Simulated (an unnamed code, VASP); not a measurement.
Be2CdO3: VASP beside the unnamed code

Contents of INCAR:

```
SYSTEM = Be2CdO3
PREC = Accurate
ENCUT = 600
EDIFF = 1E-7
ISMEAR = 0
SIGMA = 0.1
LREAL = .FALSE.
LASPH = .TRUE.
NELM = 100
ALGO = Normal
ISIF = 3
LWAVE = .FALSE.
LCHARG = .FALSE.
GGA = PE
IBRION = 2
NSW = 90
EDIFFG = -0.04
```

Contents of KPOINTS:

```
Automatic mesh
0
G
  6 6 2
  0 0 0
```

Contents of POSCAR:

```
Be2CdO3
1.0
    2.8257696800      0.0000000000      0.0000000000
    0.0000000000      2.8257696800      0.0000000000
    0.0000000000      0.0000000000      9.4460041600
Be Cd O
2 1 3
Direct
    0.5000000000      0.5000000000      0.8473602500
    0.5000000000      0.5000000000      0.1526397500
    0.5000000000      0.5000000000      0.5000000000
    0.0000000000      0.0000000000      0.0000000000
    0.0000000000      0.0000000000      0.7145522800
    0.0000000000      0.0000000000      0.2854477200
```

Input for the unnamed code:

```yaml
crystal:
  lattice:
    - [2.82576968, 0.0, 0.0]
    - [0.0, 2.82576968, 0.0]
    - [0.0, 0.0, 9.44600416]
  atoms:
    - { symbol: Be, position: [0.5, 0.5, 0.84736025] }
    - { symbol: Be, position: [0.5, 0.5, 0.15263975] }
    - { symbol: Cd, position: [0.5, 0.5, 0.5] }
    - { symbol: O, position: [0.0, 0.0, 0.0] }
    - { symbol: O, position: [0.0, 0.0, 0.71455228] }
    - { symbol: O, position: [0.0, 0.0, 0.28544772] }
basis:
  ecutwfc: 420
kpoints:
  mp_grid: { grid: [6, 6, 2] }
hamiltonian:
  xc: pbe
scf:
  occupations: { method: gaussian, width: 0.1 }
  lower_state_search: "off"
output:
  forces: true
  stress: true
  eigenvalues: true
relax:
  adjacent_minimum: "off"
  f_tol: 0.04
  max_steps: 70
  cell: { stress_tol: 0.4 }
```

Change from the starting cell: species swapped into the MgSc3Ru2 type (P4/mmm, No. 123).

Alike in both runs: task relaxation of cell and atoms; functional PBE; k mesh 6 × 6 × 2; occupations gaussian, width 0.1 eV; no spin polarisation.

```csv
,VASP,unnamed code
version,VASP 6.6.1,unnamed code
potentials or method,"VASP PAW PBE potentials, release 64 (Be, Cd, O), cutoff 600 eV","scalar-relativistic, plane waves, PAW"
valence electrons in the cell,34,42
```

```tsv
	VASP	unnamed code	unnamed code less VASP
gap on the k mesh at the Fermi level, each at its own relaxed structure (eV)	none	none	-
relaxed volume (Å³/atom)	8.83	8.78	-0.044
relaxed cell length with the largest relative difference (Å)	8.001	7.976	-0.0246
```

A gap of «none» marks a metal or a gap that the smearing closes. VASP's potentials hold 34 valence electrons a cell and the unnamed code's 42, so a difference there can come from the potentials and not from the codes.

The k mesh is coarse, so the values compare programs but aren't converged. Noted on VASP's run: the volume moved by over 15 %.

Run times:

- unnamed code: 38 s of wall time on 1 thread of an Intel Xeon Platinum 8259CL (Skylake/Cascade Lake), started by `dft run input.yaml --threads 1 --pin off --max-ram 2560MiB --backend cpu --events-out ev --progress --plain --runs-dir out`.

Each run was timed once on a shared host, so it is rough. The unnamed code's time covers its whole relaxation, of 11 steps. The unnamed code was a development build.
